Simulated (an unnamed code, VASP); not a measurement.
# Two plane-wave programs on Hf3TiO8

```
CELL_PARAMETERS angstrom
3.40549 -3.41094 0.00000
3.40549 3.41094 0.00000
0.00000 0.00000 6.34451
ATOMIC_POSITIONS crystal
Hf 0.50000 0.50000 0.00000
Hf 0.00000 0.00000 0.25453
Hf 0.00000 0.00000 0.74547
Ti 0.50000 0.50000 0.50000
O 0.30947 0.69053 0.26188
O 0.30947 0.69053 0.73812
O 0.80551 0.80551 0.00000
O 0.79575 0.79575 0.50000
O 0.19449 0.19449 0.00000
O 0.20425 0.20425 0.50000
O 0.69053 0.30947 0.26188
O 0.69053 0.30947 0.73812
```

Alike in both runs: functional PBE; k mesh 4 × 4 × 4; occupations gaussian, width 0.1 eV; collinear spin.

The unnamed code relaxed the structure, and its values are those at the end. VASP's run is a single point on that final structure, the one shown.

```csv
,VASP,unnamed code
version,VASP 6.6.1,unnamed code
potentials or method,"VASP PAW PBE potentials, release 64 (Hf_pv, Ti_sv, O)","scalar-relativistic, plane waves, PAW"
plane-wave cutoff (eV),520,420
valence electrons in the cell,90,138
```

The unnamed code gave:

```
gap on the k mesh at the Fermi level (eV) : 2.53
least direct gap on the mesh (eV)         : 2.54
pressure (GPa)                            : 0.1
rms of the force components (eV/Å)        : 0.007
net moment per atom (μB)                  : 0.00
```

**Question.** Estimate VASP's values.

**Answer.** gap on the k mesh at the Fermi level (eV): 2.49; least direct gap on the mesh (eV): 2.50; pressure (GPa): -1.8; rms of the force components (eV/Å): 0.076; net moment per atom (μB): 0.00.

VASP's potentials hold 90 valence electrons a cell and the unnamed code's 138, so a difference there can come from the potentials and not from the codes. The unnamed code's warnings: seeded moment not kept.

Spin-orbit coupling is off throughout.

Run times:

|  | unnamed code | VASP |
| --- | --- | --- |
| wall time | 132 s | not given |
| run on | 4 threads | 1 core |
| processor | Intel Xeon at 2.5 GHz (Skylake/Cascade Lake) | Intel Xeon 8259CL |
| launch command | `dft run input.yaml --threads 4 --pin off --max-ram 8192MiB --backend cpu --events-out ev --progress --plain --runs-dir out` | `mpirun -np 1 vasp_std > vasp.out` |

Each time is that of a single run on a host shared with other jobs, which can slow it. The unnamed code's time covers its whole relaxation, of 6 steps. The unnamed code was a development build. These times show the scale of the cost.
